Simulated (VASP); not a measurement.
Here is a VASP 6.6.1 calculation.

Contents of INCAR:

```
ALGO = Normal ; EDIFF = 1E-6
ENCUT = 500 ; GGA = PE
GGA_COMPAT = F ; ISIF = 2
ISMEAR = 0 ; LASPH = T
LCHARG = F ; LMAXMIX = 6
LREAL = F ; LWAVE = F
NBANDS = 33 ; NELM = 200
PREC = Accurate ; SIGMA = 0.1
```

KPOINTS

```
k-points
0
Gamma
  8 8 8
```

File POSCAR:

```
HoAuCl4
1.0
    0.0000000000      4.0524438299      4.0524438299
    4.0524438299      0.0000000000      4.0524438299
    4.0524438299      4.0524438299      0.0000000000
Ho Au Cl
1 1 4
Direct
    0.2500000000      0.2500000000      0.2500000000
    0.0000000000      0.0000000000      0.0000000000
    0.6251370293      0.6251370293      0.1245889120
    0.6251370293      0.1245889120      0.6251370293
    0.1245889120      0.6251370293      0.6251370293
    0.6251370293      0.6251370293      0.6251370293
```

Potentials or basis: VASP PAW PBE potentials, release 64 (Ho_3, Au, Cl), 4f in core.

Command:

```bash
$ cat potpaw_PBE.64/Ho_3/POTCAR potpaw_PBE.64/Au/POTCAR potpaw_PBE.64/Cl/POTCAR > POTCAR
$ mpirun -np 1 vasp_std > vasp.out
```

Question: Estimate the band gap on the k mesh.

Answer: Zero (bands 24 and 25 overlap by 0.28 eV).

Question: Predict the pressure.

Answer: -0.2 GPa.

Forces on the atoms (eV/Å):
```
Ho   0.000  0.000  0.000
Au   0.000  0.000  0.000
Cl   0.002  0.002 -0.002
Cl   0.002 -0.002  0.002
Cl  -0.002  0.002  0.002
Cl  -0.002 -0.002 -0.002
```

Caveat: spin-orbit coupling is left out, which moves the levels of the heavy elements; the 4f electrons are frozen in the core, so they carry no moment and show no levels; the run has no spin polarisation. With open d or f shells a metallic result of PBE can be an artefact of self-interaction; +U or a hybrid may open a gap.

Run time: the PBE single point behind this (6 atoms in its input) needed 94 s of wall time on one MPI rank of Intel Xeon 6975P-C (Granite Rapids). The host was shared with other jobs.
